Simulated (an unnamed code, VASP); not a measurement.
## GaSb: VASP beside the unnamed code

```
Sb Ga
1.0
     0.00000    3.09925    3.09925
     3.09925    0.00000    3.09925
     3.09925    3.09925    0.00000
Sb Ga
1 1
Direct
  0.75000 0.75000 0.75000
  0.00000 0.00000 0.00000
```

Alike in both runs: task single point; functional r2SCAN; k mesh 8 × 8 × 8; occupations fermi-dirac, width 0.05 eV; non-collinear spin, spin-orbit coupling.

|  | VASP | unnamed code |
| --- | --- | --- |
| version | VASP 6.6.1 | unnamed code |
| potentials or method | VASP PAW PBE potentials, release 64 (Sb, Ga_d) | unnamed-code PAW |
| plane-wave cutoff (eV) | 520 | 500 |
| valence electrons in the cell | 18 | 28 |

|  | VASP | unnamed code | unnamed code less VASP |
| --- | --- | --- | --- |
| pressure (GPa) | -1.4 | -1.5 | -0.09 |

VASP's potentials were made for PBE, not for r2SCAN. VASP's potentials hold 18 valence electrons a cell and the unnamed code's 28, so a difference there can come from the potentials and not from the codes.

Time and hardware:

- unnamed code: 19 s of wall time on 2 threads of an Arm Neoverse V1, started by `dft run input.yaml --threads 2 --pin off --max-ram 5120MiB --backend cpu --events-out ev --progress --plain --runs-dir out`.

Each run was timed once on a shared host, so it is rough. A time includes anything else that the run computed. The unnamed code was a development build. These times show the scale of the cost.
